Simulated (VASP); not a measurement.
# Ge (I4_1/amd) in VASP: notebook

The runs below take Ge through single point, with PBEsol.

All numbers are computed with VASP 6.6.1; they aren't measurements. Logs are shortened: lines on timing, memory, paths and dates and some standing lists are left out, and cuts for length are marked.

## (1) The cell of the first run

It takes space group I4_1/amd (No. 141, tetragonal). Conventional cell: a = 4.100 Å, b = 4.100 Å, c = 5.516 Å, α = 90.00°, β = 90.00°, γ = 90.00°. Ge (site symmetry -4m2) has 4 Ge at 2.47 Å within 3.3 Å.

## (2) Single point, PBEsol (strain +0.025 along x and y, -0.025 along z)

Contents of INCAR:

```
SYSTEM = Ge
PREC = Accurate
ENCUT = 520
EDIFF = 1E-7
ISMEAR = 0
SIGMA = 0.15
LREAL = .FALSE.
LASPH = .TRUE.
NELM = 100
ALGO = Normal
ISIF = 2
LWAVE = .FALSE.
LCHARG = .TRUE.
GGA = PS
LELF = .TRUE.
LVHAR = .TRUE.
NBANDS = 21
```

Contents of KPOINTS:

```
Automatic mesh
0
G
  14 14 14
  0 0 0
```

Contents of POSCAR:

```
Ge
1.0
    0.0000000000      2.8994892500      2.7580507500
    2.8994892500      0.0000000000      2.7580507500
    2.8994892500      2.8994892500      0.0000000000
Ge
2
Direct
    0.5000000000      0.5000000000      0.5000000000
    0.7500000000      0.7500000000      0.7500000000
```

Potentials or basis: VASP PAW PBE potentials, release 64 (Ge_d).

Command:

```console
$ cat potpaw_PBE.64/Ge_d/POTCAR > POTCAR
$ mpirun -np 1 vasp_std > vasp.out
```

OUTCAR:

```text
SYSTEM = Ge
   PREC = Accurate
   ENCUT = 520
   EDIFF = 1E-7
   ISMEAR = 0
   LREAL = .FALSE.
   LASPH = .TRUE.
   NELM = 100
   ISIF = 2
   GGA = PS

 ion  position               nearest neighbor table
   1  0.500  0.500  0.500-   2 2.47   2 2.47   2 2.47   2 2.47
   2  0.750  0.750  0.750-   1 2.47   1 2.47   1 2.47   1 2.47

  LATTYP: Found a body centered tetragonal cell.
 ALAT       =     4.1004970213
 C/A-ratio  =     1.3452275349

  Lattice vectors:

 A1 = (   0.0000000000,  -2.8994892500,  -2.7580507500)
 A2 = (   0.0000000000,   2.8994892500,  -2.7580507500)
 A3 = (   2.8994892500,   0.0000000000,   2.7580507500)

Analysis of symmetry for initial positions (statically):
=====================================================================
 Subroutine PRICEL returns:
 Original cell was already a primitive cell.

 Routine SETGRP: Setting up the symmetry group for a
 body centered tetragonal supercell.

 Subroutine GETGRP returns: Found 16 space group operations
 (whereof  8 operations were pure point group operations)
 out of a pool of 16 trial point group operations.

The static configuration has the point symmetry D_2d.
 The point group associated with its full space group is D_4h.

Analysis of symmetry for dynamics (positions and initial velocities):
=====================================================================
 Subroutine PRICEL returns:
 Original cell was already a primitive cell.

 Routine SETGRP: Setting up the symmetry group for a
 body centered tetragonal supercell.

 Subroutine GETGRP returns: Found 16 space group operations
 (whereof  8 operations were pure point group operations)
 out of a pool of 16 trial point group operations.

The dynamic configuration has the point symmetry D_2d.
 The point group associated with its full space group is D_4h.

 Subroutine INISYM returns: Found 16 space group operations
 (whereof  8 operations are pure point group operations),
 and found     1 'primitive' translations

----------------------------------------------------------------------------------------

                                     Primitive cell

  volume of cell :      46.3741

  direct lattice vectors                    reciprocal lattice vectors
     0.000000000  2.899489250  2.758050750    -0.172444164  0.172444164  0.181287455
     2.899489250  0.000000000  2.758050750     0.172444164 -0.172444164  0.181287455
     2.899489250  2.899489250  0.000000000     0.172444164  0.172444164 -0.181287455

  length of vectors
[... 81 lines left out ...]
   NELM   =    100;   NELMIN=  2; NELMDL= -5     # of ELM steps
   EDIFF  = 0.1E-06   stopping-criterion for ELM
   LREAL  =      F    real-space projection
   EDIFFG = 0.1E-05   stopping-criterion for IOM
   NSW    =      0    number of steps for IOM
   IBRION =     -1    ionic relax: 0-MD 1-quasi-New 2-CG
   NFREE  =      0    steps in history (QN), initial steepest desc. (CG)
   ISIF   =      2    stress and relaxation
   ISYM   =      2    0-nonsym 1-usesym 2-fastsym
   POTIM  = 0.5000    time-step for ionic-motion
   TEBEG  =    0.0;   TEEND  =   0.0 temperature during run
   PSTRESS=    0.0 pullay stress
   NELECT =      28.0000    total number of electrons
   NUPDOWN=      -1.0000    fix difference up-down
   EMIN   =  10.00;   EMAX   =-10.00  energy-range for DOS
   EFERMI =   0.00;   METHOD = LEGACY
   ISMEAR =     0;   SIGMA  =   0.15  broadening in eV -4-tet -1-fermi 0-gaus
   EFERMI_NEDOS =   21; number of points for ismear=-14 and -15
   IALGO  =     38    algorithm
   IMIX   =      4    mixing-type and parameters
     AMIX     =   0.40;   BMIX     =  1.00
     AMIX_MAG =   1.60;   BMIX_MAG =  1.00
  volume/ion in A,a.u.               =      23.19       156.47
  Fermi-wavevector in a.u.,A,eV,Ry     =   1.383680  2.614777 26.049322  1.914571
  Thomas-Fermi vector in A             =   2.508256
   LORBIT       =      0    0 simple, 1 ext, 2 COOP (PROOUT), +10 PAW based schemes
   GGA     = PS    functional components
   LHFCALC =     F    Hartree Fock is set to
   AEXX    =    0.0000 exact exchange contribution
   IVDW    =     0    specifies the selected vdW correction
   LEPSILON=     F    determine dielectric tensor
   LRPA    =     F    only Hartree local field effects (RPA)
 non-spin polarized calculation
 Gauss-broadening in eV      SIGMA  =   0.15
  energy-cutoff  :      520.00
  volume of cell :       46.37
 maximum number of plane-waves:      1273
 NGX is ok and might be reduce to    30

 number of electron      28.0000011 magnetization

 Free energy of the ion-electron system (eV)
  ---------------------------------------------------
  ext. energy  EPLUGINS =         0.00000000
  ---------------------------------------------------
  free energy    TOTEN  =        -9.85700728 eV

  energy without entropy =       -9.85600897  energy(sigma->0) =       -9.85650812

 E-fermi :   4.6545     XC(G=0): -10.0191

 val. band max:        4.6414004923   @ k =   0.5000  -0.0000   0.0000
 cond. band min:       4.6855501594   @ k =   0.4286  -0.0000   0.0000
 fundamental gap:      0.0441496670
 Fermi energy:         4.6544774328

 k-point     1 :       0.0000    0.0000    0.0000
  band No.  band energies     occupation
      1     -20.1072      2.00000
      2     -20.0956      2.00000
      3     -20.0956      2.00000
      4     -20.0667      2.00000
      5     -20.0628      2.00000
      6     -19.8736      2.00000
[... 565 lines left out ...]
     20      13.7854      0.00000
     21      14.1907      0.00000

 [... further k-points ...]

------------------------ aborting loop because EDIFF is reached ----------------------------------------

  FORCE on cell =-STRESS in cart. coord.  units (eV):
  Direction    XX          YY          ZZ          XY          YZ          ZX
  --------------------------------------------------------------------------------------
  -------------------------------------------------------------------------------------
  Total       -0.5989076     -0.5989076      0.3142477      0.0000000     -0.0000000      0.0000000
  in kB      -20.6916502    -20.6916502     10.8569414      0.0000000     -0.0000000      0.0000000
  external PRESSURE =     -10.1754530 kB  Pullay stress =       0.0000000 kB

 VOLUME and BASIS-vectors are now :
 -----------------------------------------------------------------------------
  energy-cutoff  :      520.00
  volume of cell :       46.37
      direct lattice vectors                 reciprocal lattice vectors
     0.000000000  2.899489250  2.758050750    -0.172444164  0.172444164  0.181287455
     2.899489250  0.000000000  2.758050750     0.172444164 -0.172444164  0.181287455
     2.899489250  2.899489250  0.000000000     0.172444164  0.172444164 -0.181287455

 POSITION                                       TOTAL-FORCE (eV/Angst)
 -----------------------------------------------------------------------------------
      2.89949      2.89949      2.75805        -0.000000     -0.000000      0.000000
      4.34923      4.34923      4.13708         0.000000      0.000000      0.000000
 -----------------------------------------------------------------------------------
    total drift:                                0.000000     -0.000000     -0.000000

  FREE ENERGIE OF THE ION-ELECTRON SYSTEM (eV)
  ---------------------------------------------------
  free  energy   TOTEN  =        -9.8570072760 eV

  energy  without entropy=       -9.8560089717  energy(sigma->0) =       -9.85650812
```

OSZICAR:

```text
N       E                     dE             d eps       ncg     rms          rms(c)
DAV:   1     0.193559972396E+03    0.19356E+03   -0.14643E+04 11367   0.360E+03
DAV:   2     0.184375777345E+02   -0.17512E+03   -0.16963E+03 10303   0.623E+02
DAV:   3    -0.904385380139E+01   -0.27481E+02   -0.27301E+02 11818   0.144E+02
DAV:   4    -0.998253396952E+01   -0.93868E+00   -0.93820E+00 11541   0.314E+01
DAV:   5    -0.999794678111E+01   -0.15413E-01   -0.15412E-01 11771   0.446E+00    0.314E+00
DAV:   6    -0.990196380792E+01    0.95983E-01   -0.34669E-02 13811   0.229E+00    0.179E+00
DAV:   7    -0.985594968381E+01    0.46014E-01   -0.55319E-02 11281   0.241E+00    0.153E-01
DAV:   8    -0.985688745667E+01   -0.93777E-03   -0.65848E-03 11702   0.114E+00    0.503E-02
DAV:   9    -0.985698952961E+01   -0.10207E-03   -0.22871E-04 11998   0.214E-01    0.120E-02
DAV:  10    -0.985700668226E+01   -0.17153E-04   -0.22184E-05 13443   0.383E-02    0.529E-03
DAV:  11    -0.985700767489E+01   -0.99264E-06   -0.52431E-06 13962   0.376E-02    0.159E-03
DAV:  12    -0.985700729853E+01    0.37637E-06   -0.95947E-07 13863   0.192E-02    0.268E-04
DAV:  13    -0.985700727602E+01    0.22505E-07   -0.17800E-08  7282   0.167E-03
   1 F= -.98570073E+01 E0= -.98565081E+01  d E =-.998304E-03
```

stdout:

```text
POSCAR found type information on POSCAR Ge
 POSCAR found :  1 types and       2 ions
 scaLAPACK will be used
 -----------------------------------------------------------------------------
|                                                                             |
|                                                                             |
|     You enforced a specific xc type in the INCAR file but a different       |
|     I HOPE YOU KNOW WHAT YOU ARE DOING!                                     |
|                                                                             |
 -----------------------------------------------------------------------------

 LDA part: xc-table for (Slater+PW92), standard interpolation
 POSCAR, INCAR and KPOINTS ok, starting setup
 FFT: planning ... GRIDC
 FFT: planning ... GRID_SOFT
 FFT: planning ... GRID
 WAVECAR not read
 entering main loop
```

Run time: 97 s. Hardware: 1 thread of Intel Xeon 6975P-C (Granite Rapids), shared host; peak memory 0.3 GiB.

What came out:

- Free energy: -9.8570 eV
- Pressure: -1.0 GPa
- Band gap on the k mesh: 0.01 eV (least direct gap 0.36 eV)

Caveat: the cell differs from its parent crystal (strain +0.025 along x and y, -0.025 along z); the smearing spreads over this small gap; the PAW data sets were made with another functional, which shifts forces and pressure a little.

## (3) Single point, PBEsol (strain +0.050 along x and y, -0.050 along z)

Contents of INCAR:

```
ALGO     = Normal         # electronic algorithm
EDIFF    = 1E-6           # SCF threshold, eV
ENCUT    = 520            # plane-wave cutoff, eV
GGA      = PS             # functional
ISIF     = 2              # what is computed and relaxed
ISMEAR   = 0              # smearing method
LASPH    = T              # aspherical terms in the spheres
LCHARG   = F              # write CHGCAR
LREAL    = F              # projectors in reciprocal space
LWAVE    = F              # write WAVECAR
NBANDS   = 21             # bands
NELM     = 80             # most SCF steps
PREC     = Accurate       # precision mode
SIGMA    = 0.15           # smearing width, eV
```

Contents of KPOINTS:

```
k-points
0
Gamma
  14 14 14
```

Contents of POSCAR:

```
Ge
1.0
    0.0000000000      2.9702085000      2.6873315000
    2.9702085000      0.0000000000      2.6873315000
    2.9702085000      2.9702085000      0.0000000000
Ge
2
Direct
    0.5000000000      0.5000000000      0.5000000000
    0.7500000000      0.7500000000      0.7500000000
```

Potentials or basis: VASP PAW PBE potentials, release 64 (Ge_d).

Command:

```console
$ cat potpaw_PBE.64/Ge_d/POTCAR > POTCAR
$ mpirun -np 1 vasp_std > vasp.out
```

It took 83 s on 1 thread of Intel Xeon 6975P-C (Granite Rapids), shared host; peak memory 0.31 GiB.

Results (log left out):

```yaml
Free_energy: -9.8035 eV
Pressure: -2.3 GPa
Band_gap_on_the_k_mesh: zero (bands 14 and 15 overlap by 0.23 eV)
```

Stress tensor (GPa, compression positive):
```
-4.15  0.00  0.00
 0.00 -4.15  0.00
 0.00  0.00  1.32
```

Levels at points of the mesh, in eV from the Fermi level:
```
           k point  band 12  band 13  band 14  band 15  band 16  band 17
(0.00, 0.00, 0.00)    -0.49    -0.21    -0.21     0.46     2.25     2.73
(0.50, 0.00, 0.00)    -7.40    -1.71    -0.93    -0.15     3.41     4.14
(0.50, 0.50, 0.00)    -8.42    -3.33    -3.33     0.27     0.27     9.16
(0.50, 0.00, 0.50)    -8.85    -2.65    -2.65     1.00     1.00     8.64
```

Caveat: the cell differs from its parent crystal (strain +0.050 along x and y, -0.050 along z); the stress differs along the axes, from -4 to 1 GPa; semilocal functionals underestimate gaps, and a narrow one can read as zero; the PAW data sets were made with another functional, which shifts forces and pressure a little.

The gap in the log of VASP goes by the Fermi energy; the results here count the filled bands.